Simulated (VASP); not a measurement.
# SiO2 in VASP: notebook, part 2 of 2

VASP 6.6.1. The steps go on from the part before.

### 4 Single point, PBE

INCAR

```
SYSTEM = SiO2
ALGO = Normal
EDIFF = 1E-6
ENCUT = 520
GGA = PE
GGA_COMPAT = .False.
ISIF = 2
ISMEAR = -1
ISYM = -1
LASPH = .True.
LCHARG = .True.
LELF = .True.
LREAL = Auto
LVHAR = .True.
LWAVE = .False.
NBANDS = 72
NELM = 120
PREC = Accurate
SIGMA = 0.2482
```

KPOINTS

```
explicit points
1
Reciprocal
  0.25000000   0.25000000   0.25000000 1
```

POSCAR

```
SiO2
1.0
    6.6428910000     -0.3072380000     -0.0953950000
   -0.3072380000      7.1979710000     -0.1658230000
   -0.0953950000     -0.1658230000      6.9363230000
Si O
7 14
Direct
    0.6386704979      0.1705123163      0.3125492910
    0.3317699712      0.3642590482     -0.0145653937
    0.6990505338      0.5659463214      0.4238092492
    0.1124825046      1.0286731199      0.6872954058
    0.6838082511      0.8955888029      0.6662064483
    1.0622314788      1.1089035308      0.2360986191
    0.3489100651      0.8144711379     -0.0356512632
    0.2193749676      0.8061981112      0.7612170691
    0.2196139030      0.2302254816      0.7804623211
    0.6357938606      0.6757643829      0.2285111049
    0.3593430691      0.5744929265      0.9962344131
    0.2678492772      0.9785864322      0.1368584796
    0.5718560677      0.0405441181      0.4625382003
    0.8977612871      0.9556906787      0.7562123957
    0.1446710347      1.0805934064      0.4609105046
    0.5122845706      0.2546814537      0.1393861603
    0.1070305371      0.3152356933      0.1235264717
    0.7232534622      0.6742200995      0.6394033213
    0.8246555255      0.0733282021      0.2121343709
    0.5351347513      0.8923661499     -0.1476698805
    0.7762873540      0.3726515756      0.4276382652
```

Potentials or basis: VASP PAW PBE potentials, release 64 (Si, O).

Run with:

```bash
$ cat potpaw_PBE.64/Si/POTCAR potpaw_PBE.64/O/POTCAR > POTCAR
$ mpirun -np 1 vasp_std > vasp.out
```

OUTCAR:

```text
SYSTEM = SiO2
   EDIFF = 1E-6
   ENCUT = 520
   GGA = PE
   ISIF = 2
   ISMEAR = -1
   ISYM = -1
   LASPH = .True.
   LREAL = Auto
   NELM = 120
   PREC = Accurate

 ion  position               nearest neighbor table
   1  0.639  0.171  0.313-  13 1.48  16 1.62  19 1.63  21 1.79   3 2.91   6 2.95
   2  0.332  0.364  0.985-  11 1.51   9 1.79  17 1.81  16 1.84   6 3.08
   3  0.699  0.566  0.424-  21 1.53  18 1.65  10 1.66   5 2.86   1 2.91
   4  0.112  0.029  0.687-  14 1.57  15 1.65   9 1.66   8 1.90   5 2.92   7 3.02
   5  0.684  0.896  0.666-  14 1.56  18 1.64  20 1.65  13 1.96   3 2.86   4 2.92   7 3.12
   6  0.062  0.109  0.236-  19 1.58  15 1.67  17 1.72  12 1.86   1 2.95   2 3.08
   7  0.349  0.814  0.964-  20 1.56   8 1.63  11 1.76  12 1.77   4 3.02   5 3.12
   8  0.219  0.806  0.761-   7 1.63   4 1.90
   9  0.220  0.230  0.780-   4 1.66   2 1.79
  10  0.636  0.676  0.229-   3 1.66
  11  0.359  0.574  0.996-   2 1.51   7 1.76
  12  0.268  0.979  0.137-   7 1.77   6 1.86
  13  0.572  0.041  0.463-   1 1.48   5 1.96
  14  0.898  0.956  0.756-   5 1.56   4 1.57
  15  0.145  0.081  0.461-   4 1.65   6 1.67
  16  0.512  0.255  0.139-   1 1.62   2 1.84
  17  0.107  0.315  0.124-   6 1.72   2 1.81
  18  0.723  0.674  0.639-   5 1.64   3 1.65
  19  0.825  0.073  0.212-   6 1.58   1 1.63
  20  0.535  0.892  0.852-   7 1.56   5 1.65
  21  0.776  0.373  0.428-   3 1.53   1 1.79

IMPORTANT INFORMATION: All symmetrisations will be switched off!
NOSYMM: (Re-)initialisation of all symmetry stuff for point group C_1.

----------------------------------------------------------------------------------------

                                     Primitive cell

  volume of cell :     330.7500

  direct lattice vectors                    reciprocal lattice vectors
     6.642891000 -0.307238000 -0.095395000     0.150869108  0.006491068  0.002230076
    -0.307238000  7.197971000 -0.165823000     0.006491068  0.139283871  0.003419057
    -0.095395000 -0.165823000  6.936323000     0.002230076  0.003419057  0.144281011

  length of vectors
     6.650676374  7.206433166  6.938960602     0.151025147  0.139476953  0.144338745

  position of ions in fractional coordinates (direct lattice)
     0.638670498  0.170512316  0.312549291
     0.331769971  0.364259048  0.985434606
     0.699050534  0.565946321  0.423809249
     0.112482505  0.028673120  0.687295406
     0.683808251  0.895588803  0.666206448
     0.062231479  0.108903531  0.236098619
[... 13 lines left out ...]
     0.535134751  0.892366150  0.852330120
     0.776287354  0.372651576  0.427638265

  ion indices of the primitive-cell ions
   primitive index   ion index
                 1           1
                 2           2
                 3           3
                 4           4
                 5           5
                 6           6
[... 13 lines left out ...]
                20          20
                21          21

----------------------------------------------------------------------------------------

 KPOINTS: explicit points

Read explicit list of k-points.

 Found      1 k-points:

 Following reciprocal coordinates:
            Coordinates               Weight
  0.250000  0.250000  0.250000      1.000000
   k-points           NKPTS =      1   k-points in BZ     NKDIM =      1   number of bands    NBANDS=     72
   number of dos      NEDOS =    301   number of ions     NIONS =     21
   total plane-waves  NPLWV = 145800
   dimension x,y,z NGX =    50 NGY =   54 NGZ =   54
   dimension x,y,z NGXF=   100 NGYF=  108 NGZF=  108
   ions per type =               7  14
   NGX,Y,Z   is equivalent  to a cutoff of  12.50, 12.46, 12.94 a.u.
   NGXF,Y,Z  is equivalent  to a cutoff of  25.00, 24.91, 25.88 a.u.
 SYSTEM =  SiO2
   PREC   = accura    normal or accurate (medium, high low for compatibility)
   ISTART =      0    job   : 0-new  1-cont  2-samecut
   ICHARG =      2    charge: 1-file 2-atom 10-const
   ISPIN  =      1    spin polarized calculation?
   LNONCOLLINEAR =      F non collinear calculations
   LSORBIT =      F    spin-orbit coupling
   LASPH  =      T    aspherical Exc in radial PAW
   ENCUT  =  520.0 eV  38.22 Ry    6.18 a.u.  12.37 13.40 12.90*2*pi/ulx,y,z
   NELM   =    120;   NELMIN=  2; NELMDL= -5     # of ELM steps
   EDIFF  = 0.1E-05   stopping-criterion for ELM
   LREAL  =      T    real-space projection
   EDIFFG = 0.1E-04   stopping-criterion for IOM
   NSW    =      0    number of steps for IOM
   IBRION =     -1    ionic relax: 0-MD 1-quasi-New 2-CG
   NFREE  =      0    steps in history (QN), initial steepest desc. (CG)
   ISIF   =      2    stress and relaxation
   ISYM   =     -1    0-nonsym 1-usesym 2-fastsym
   POTIM  = 0.5000    time-step for ionic-motion
   TEBEG  =    0.0;   TEEND  =   0.0 temperature during run
   PSTRESS=    0.0 pullay stress
   NELECT =     112.0000    total number of electrons
   NUPDOWN=      -1.0000    fix difference up-down
   EMIN   =  10.00;   EMAX   =-10.00  energy-range for DOS
   EFERMI =   0.00;   METHOD = LEGACY
   ISMEAR =    -1;   SIGMA  =   0.25  broadening in eV -4-tet -1-fermi 0-gaus
   EFERMI_NEDOS =   21; number of points for ismear=-14 and -15
   IALGO  =     38    algorithm
   IMIX   =      4    mixing-type and parameters
     AMIX     =   0.40;   BMIX     =  1.00
     AMIX_MAG =   1.60;   BMIX_MAG =  1.00
  volume/ion in A,a.u.               =      15.75       106.29
  Fermi-wavevector in a.u.,A,eV,Ry     =   1.141075  2.156319 17.715498  1.302052
  Thomas-Fermi vector in A             =   2.277776
   LORBIT       =      0    0 simple, 1 ext, 2 COOP (PROOUT), +10 PAW based schemes
   GGA     = PE    functional components
   LHFCALC =     F    Hartree Fock is set to
   AEXX    =    0.0000 exact exchange contribution
   IVDW    =     0    specifies the selected vdW correction
   LEPSILON=     F    determine dielectric tensor
   LRPA    =     F    only Hartree local field effects (RPA)
 non-spin polarized calculation
  energy-cutoff  :      520.00
  volume of cell :      330.75
 maximum number of plane-waves:      8893
 NGX is ok and might be reduce to    50

 number of electron     112.0000005 magnetization

 Free energy of the ion-electron system (eV)
  ---------------------------------------------------
  ext. energy  EPLUGINS =         0.00000000
  ---------------------------------------------------
  free energy    TOTEN  =      -152.67787987 eV

  energy without entropy =     -152.65840493  energy(sigma->0) =     -152.66814240

 E-fermi :   2.3053     XC(G=0):  -8.0737

 val. band max:        0.6591385819   @ k =   0.2500   0.2500   0.2500
 cond. band min:       3.7954246306   @ k =   0.2500   0.2500   0.2500
 fundamental gap:      3.1362860487
 Fermi energy:         2.3052779890

 k-point     1 :       0.2500    0.2500    0.2500
  band No.  band energies     occupation
      1     -20.2293      2.00000
      2     -19.4769      2.00000
      3     -19.1405      2.00000
      4     -18.9515      2.00000
      5     -18.6150      2.00000
      6     -18.4737      2.00000
[... 60 lines left out ...]
     67       8.1073      0.00000
     68       8.4254      0.00000
 [bands above 68 left out]

------------------------ aborting loop because EDIFF is reached ----------------------------------------

  FORCE on cell =-STRESS in cart. coord.  units (eV):
  Direction    XX          YY          ZZ          XY          YZ          ZX
  --------------------------------------------------------------------------------------
  -------------------------------------------------------------------------------------
  Total        9.5016952    -10.5717906    -19.2286169     15.6837929      9.0636986     -7.2745374
  in kB       46.0269134    -51.2105345    -93.1448405     75.9734509     43.9052256    -35.2383966
  external PRESSURE =     -32.7761539 kB  Pullay stress =       0.0000000 kB

 VOLUME and BASIS-vectors are now :
 -----------------------------------------------------------------------------
  energy-cutoff  :      520.00
  volume of cell :      330.75
      direct lattice vectors                 reciprocal lattice vectors
     6.642891000 -0.307238000 -0.095395000     0.150869108  0.006491068  0.002230076
    -0.307238000  7.197971000 -0.165823000     0.006491068  0.139283871  0.003419057
    -0.095395000 -0.165823000  6.936323000     0.002230076  0.003419057  0.144281011

 POSITION                                       TOTAL-FORCE (eV/Angst)
 -----------------------------------------------------------------------------------
      4.16041      0.97929      2.07874         3.073182      4.502940     -4.693441
      1.99799      2.35659      6.74324        -3.537241     -6.815027      3.198296
      4.42941      3.78861      2.77915        -1.549583      5.251664     -3.661347
      0.67284      0.05786      4.75182         4.518796     -1.065743      0.007339
      4.20375      6.12586      4.40728        -4.278478      0.518456      0.142436
      0.35741      0.72561      1.61366         3.969088      0.772481     -1.485012
[... 13 lines left out ...]
      3.19937      6.11748      5.71301         4.962354      2.032603     -0.947467
      5.00151      2.37292      2.83039        -0.296263     -3.946698      0.078532
 -----------------------------------------------------------------------------------
    total drift:                                0.000978     -0.003939     -0.001869

  FREE ENERGIE OF THE ION-ELECTRON SYSTEM (eV)
  ---------------------------------------------------
  free  energy   TOTEN  =      -152.6778798688 eV

  energy  without entropy=     -152.6584049347  energy(sigma->0) =     -152.66814240
```

Run time: 2 min. Hardware: 1 thread of Intel Xeon 8259CL, shared host; peak memory 0.31 GiB.

Results:

- Free energy: -152.6779 eV
- Pressure: -3.3 GPa
- Largest force: 9.571 eV/Å

Forces in eV/Å, atoms in the order of the input:
```
Si   3.073  4.503 -4.693
Si  -3.537 -6.815  3.198
Si  -1.550  5.252 -3.661
Si   4.519 -1.066  0.007
Si  -4.278  0.518  0.142
Si   3.969  0.772 -1.485
Si  -2.763 -0.647  1.385
O   -3.766  2.696 -1.766
O    1.956  0.936  1.926
O    1.347 -1.761  4.138
O    0.058  4.945 -1.075
O   -1.448 -2.499 -1.479
O   -0.870 -5.564  7.739
O    0.161  2.650  0.407
O   -1.362 -0.414 -0.071
O   -1.335  1.914 -1.666
O    2.022 -1.523  0.633
O   -0.975 -1.037 -2.224
O    0.113 -0.945 -0.589
O    4.962  2.033 -0.947
O   -0.296 -3.947  0.079
```

Levels at points of the mesh, in eV from the Fermi level:
| k point | band 52 | band 53 | band 54 | band 55 | band 56 | band 57 | band 58 | band 59 | band 60 | band 61 |
| --- | --- | --- | --- | --- | --- | --- | --- | --- | --- | --- |
| (0.25, 0.25, 0.25) | -2.55 | -2.30 | -2.05 | -1.76 | -1.65 | 1.49 | 2.39 | 2.58 | 3.26 | 3.62 |

Caveat: the atoms stand as in a frame of molecular dynamics.

### 5 Summary

| cell | pressure (GPa) | largest force (eV/Å) |
| --- | --- | --- |
| as given, atomic positions A | -7.9 | 6.73 |
| as given, atomic positions B | -4.6 | 9.25 |
| as given, atomic positions C | -3.3 | 9.57 |

Alike in all rows: task single point; level PBE; potentials or basis VASP PAW PBE potentials, release 64 (Si, O); no spin polarisation; k mesh 1 × 1 × 1, shifted; cutoff (eV) 520; smearing fermi-dirac 0.2482 eV.

Caveats: the atoms stand as in a frame of molecular dynamics.

Total energies depend on the potentials used, so only differences within one code and one set of settings carry meaning.
